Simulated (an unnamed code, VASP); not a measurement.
CaH: VASP beside the unnamed code

Contents of INCAR:

```
SYSTEM = CaH
PREC = Accurate
ENCUT = 600
EDIFF = 1E-6
ISMEAR = 0
SIGMA = 0.1
LREAL = .False.
LASPH = .True.
NELM = 80
ALGO = Normal
ISIF = 3
LWAVE = .False.
LCHARG = .False.
GGA = PE
IBRION = 2
NSW = 90
EDIFFG = -0.04
```

The input KPOINTS:

```
regular mesh
0
Gamma
  6 6 4
  0 0 0
```

Contents of POSCAR:

```
CaH
1.0
    3.3138958200      0.0000000000      0.0000000000
    0.0000000000      3.7306681000      0.0000000000
    0.0000000000      0.0000000000      4.6967351500
Ca H
1 1
Direct
    0.0000000000      0.5000000000      0.0000000000
    0.5000000000      0.0000000000      0.0000000000
```

Input for the unnamed code:

```yaml
crystal:
  lattice:
    - [3.31389582, 0.0, 0.0]
    - [0.0, 3.7306681, 0.0]
    - [0.0, 0.0, 4.69673515]
  atoms:
    - { symbol: Ca, position: [0.0, 0.5, 0.0] }
    - { symbol: H, position: [0.5, 0.0, 0.0] }
basis:
  ecutwfc: 420
kpoints:
  mp_grid: { grid: [6, 6, 4] }
hamiltonian:
  xc: pbe
scf:
  occupations: { method: gaussian, width: 0.1 }
  lower_state_search: "off"
output:
  forces: true
  stress: true
  eigenvalues: true
relax:
  adjacent_minimum: "off"
  f_tol: 0.04
  max_steps: 70
  cell: { stress_tol: 0.4 }
```

Alike in both runs: task relaxation of cell and atoms; functional PBE; k mesh 6 × 6 × 4; occupations gaussian, width 0.1 eV; no spin polarisation.

|  | VASP | unnamed code |
| --- | --- | --- |
| version | VASP 6.6.1 | unnamed code |
| potentials or method | VASP PAW PBE potentials, release 64 (Ca_sv, H), cutoff 600 eV | scalar-relativistic, plane waves, PAW |
| valence electrons in the cell | 11 | 11 |

The unnamed code gave:

| Item | Value |
| --- | --- |
| gap on the k mesh at the Fermi level, each at its own relaxed structure (eV) | none |
| relaxed volume (Å³/atom) | 21.91 |
| relaxed cell length with the largest relative difference (Å) | 3.310 |

Which values does VASP return?

gap on the k mesh at the Fermi level, each at its own relaxed structure (eV): none; relaxed volume (Å³/atom): 21.92; relaxed cell length with the largest relative difference (Å): 3.322.

A gap of «none» marks a metal or a gap that the smearing closes.

Noted on VASP's run: the volume moved by over 15 %.

Run times:

- unnamed code: 13 s of wall time on 1 thread of an Intel Xeon Platinum 8488C (Sapphire Rapids), started by `dft run input.yaml --threads 1 --pin off --max-ram 2048MiB --backend cpu --events-out ev --progress --plain --runs-dir out`.

Each time is that of a single run on a host shared with other jobs, which can slow it. The unnamed code's time covers its whole relaxation, of 6 steps. The unnamed code was a development build. These times show the scale of the cost.
